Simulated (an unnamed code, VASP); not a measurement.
## Two plane-wave programs on MoS2

```
CELL_PARAMETERS angstrom
3.15404 0.00000 0.00000
-1.57702 2.73147 0.00000
0.00000 0.00000 23.76983
ATOMIC_POSITIONS crystal
Mo 0.00000 0.00000 0.25526
Mo 0.00000 0.00000 0.54659
S 0.33333 0.66667 0.32120
S 0.33333 0.66667 0.18932
S 0.33333 0.66667 0.61253
S 0.33333 0.66667 0.48065
```

Alike in both runs: task single point; functional PBEsol; dispersion D3(BJ); k mesh 9 × 9 × 1; occupations gaussian, width 0.05 eV; no spin polarisation.

|  | VASP | unnamed code |
| --- | --- | --- |
| version | VASP 6.6.1 | unnamed code |
| potentials or method | VASP PAW PBE potentials, release 64 (Mo_sv, S), cutoff 400 eV | scalar-relativistic, plane waves, PAW |
| valence electrons in the cell | 52 | 52 |

VASP gave:

```
gap on the k mesh at the Fermi level (eV) : 1.64
rms of the force components (eV/Å)        : 0.136
```

Problem. What did the unnamed code give for the same quantities?

Solution. gap on the k mesh at the Fermi level (eV): 1.63; rms of the force components (eV/Å): 0.138.

VASP's potentials were made for PBE, not for PBEsol, and the unnamed code warns of the same on its side.

Time and hardware:

- unnamed code: 10 s of wall time on 2 threads of an Arm Neoverse N1, started by `dft run input.yaml --threads 2 --pin off --max-ram 6144MiB --backend cpu --events-out ev --progress --plain --runs-dir out`.

Each run was timed once on a host shared with other jobs, which can slow it. A run may also have computed things that aren't shown. The unnamed code was a development build.
